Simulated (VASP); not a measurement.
Input of a VASP 6.6.1 run:

Contents of INCAR:

```
SYSTEM = Li3ClO
PREC = Accurate
ENCUT = 650
EDIFF = 1E-6
ISMEAR = -1
SIGMA = 0.1241
LREAL = .FALSE.
LASPH = .TRUE.
NELM = 120
ALGO = Normal
ISIF = 2
LWAVE = .FALSE.
LCHARG = .TRUE.
GGA = PE
LELF = .TRUE.
LVHAR = .TRUE.
ISYM = 0
NBANDS = 60
GGA_COMPAT = .FALSE.
```

KPOINTS

```
Automatic mesh
0
G
  1 1 1
  0 0 0
```

Contents of POSCAR:

```
Li3ClO
1.0
    6.1520850000     -0.0448230000      0.0552540000
   -0.0448230000      6.4475270000      0.0285950000
    0.0552540000      0.0285950000      6.3951030000
Li Cl O
12 4 4
Direct
    0.8182404790      0.6022613486      0.6633218069
    0.5925505639      0.8257654281      0.4546249605
    0.4573799361      0.3631293465      0.4558095851
    0.4170129538      0.2399123487      0.0911147284
    1.0652865587      0.4832574744      0.0205883954
    0.4830783352      0.7763140636      0.0488244347
    0.0721856380      0.2305152113      0.6905238074
    0.0891059123      0.8176166301      0.7616260120
    0.6899345558      0.3756757096      0.1164418945
    0.8884981165     -0.0496936464      0.2592508541
    0.7423970495      0.0558312018      0.8351208886
    0.1969237440      0.7265404768      0.4497070259
    0.1553757067      0.8683578739      0.0734942310
    0.3642459050      0.5550220410      0.7577548167
    0.0766562403      0.3829844471      0.3269592368
    0.4204491446      0.0887471932      0.6439540969
    0.6190289694      0.5964804176      0.2650161875
    0.6110320611      0.0375030543      0.1109751688
    0.8809318490      0.3583577548      0.8555589725
    0.9160197550      0.8756573759      0.5646504555
```

Potentials or basis: VASP PAW PBE potentials, release 64 (Li_sv, Cl, O).

The run is started by

```sh
$ cat potpaw_PBE.64/Li_sv/POTCAR potpaw_PBE.64/Cl/POTCAR potpaw_PBE.64/O/POTCAR > POTCAR
$ mpirun -np 1 vasp_gam > vasp.out
```

(1) What does it give for the largest force?

(2) What does it give for the pressure?

Results:

(1) 2.225 eV/Å.

(2) 2.8 GPa.

Caveat: the k points lie up to 1.02 Å⁻¹ apart, too coarse for converged energies, forces and pressures; the atoms stand as in a frame of molecular dynamics.

The PBE single point behind this (20 atoms in its input) took 62 s (wall time) on one MPI rank of Intel Xeon (Emerald Rapids). The host was shared, so the time is rough.
